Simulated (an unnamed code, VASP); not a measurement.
**Two plane-wave programs on Ru**

The input INCAR:

```
  PREC = Accurate
  ENCUT = 520
  EDIFF = 1E-7
  ISMEAR = 0
  SIGMA = 0.15
  LREAL = F
  LASPH = T
  NELM = 100
  ALGO = Fast
  ISIF = 2
  LWAVE = F
  LCHARG = F
  GGA = PS
  NBANDS = 21
```

File KPOINTS:

```
regular mesh
0
Gamma
  24 24 12
```

The input POSCAR:

```
Ru
1.0
    2.5975673609      0.0000000000      0.0000000000
   -1.2987836804      2.2495593225      0.0000000000
    0.0000000000      0.0000000000      4.6244520000
Ru
2
Direct
    0.3333333333      0.6666666667      0.2500000000
    0.6666666667      0.3333333333      0.7500000000
```

Input for the unnamed code:

```yaml
crystal:
  lattice:
    - [2.5975673609, 0.0, 0.0]
    - [-1.2987836804, 2.2495593225, 0.0]
    - [0.0, 0.0, 4.624452]
  atoms:
    - { symbol: Ru, position: [0.3333333333, 0.6666666667, 0.25] }
    - { symbol: Ru, position: [0.6666666667, 0.3333333333, 0.75] }
basis:
  ecutwfc: 420
kpoints:
  mp_grid: { grid: [24, 24, 12] }
hamiltonian:
  xc: pbesol
scf:
  occupations: { method: gaussian, width: 0.15 }
output:
  forces: true
  stress: true
  eigenvalues: true
  write_density: true
  write_potential: true
  elf: true
  volumetric_format: npy
```

Change from the starting cell: strain -0.040 along x and y, +0.080 along z, atoms carried along.

Alike in both runs: task single point; functional PBEsol; k mesh 24 × 24 × 12; occupations gaussian, width 0.15 eV; no spin polarisation.

|  | VASP | unnamed code |
| --- | --- | --- |
| version | VASP 6.6.1 | unnamed code |
| potentials or method | VASP PAW PBE potentials, release 64 (Ru_pv) | scalar-relativistic, plane waves, PAW |
| plane-wave cutoff (eV) | 520 | 420 |
| valence electrons in the cell | 28 | 32 |

The unnamed code gave:

- gap on the k mesh at the Fermi level (eV): none
- pressure (GPa): -0.5
- traceless stress, the component that is largest in VASP (GPa): -37.66

What did VASP give for the same quantities?

gap on the k mesh at the Fermi level (eV): none; pressure (GPa): -0.5; traceless stress, the component that is largest in VASP (GPa): -37.65.

VASP's potentials were made for PBE, not for PBEsol. A gap of «none» marks a metal or a gap that the smearing closes. With one functional, cell and mesh, what is left measures potentials, basis and numerics. VASP's potentials hold 28 valence electrons a cell and the unnamed code's 32, so a difference there can come from the potentials and not from the codes.

How long it took:

- unnamed code: 8.3 s of wall time on 1 thread of an Intel Xeon Platinum 8488C (Sapphire Rapids), started by `dft run input.yaml --threads 1 --pin off --max-ram 2560MiB --backend cpu --events-out ev --progress --plain --runs-dir out`.

Each time is that of a single run on a shared host, so it is rough. A run may also have computed things that aren't shown. The unnamed code was a development build.
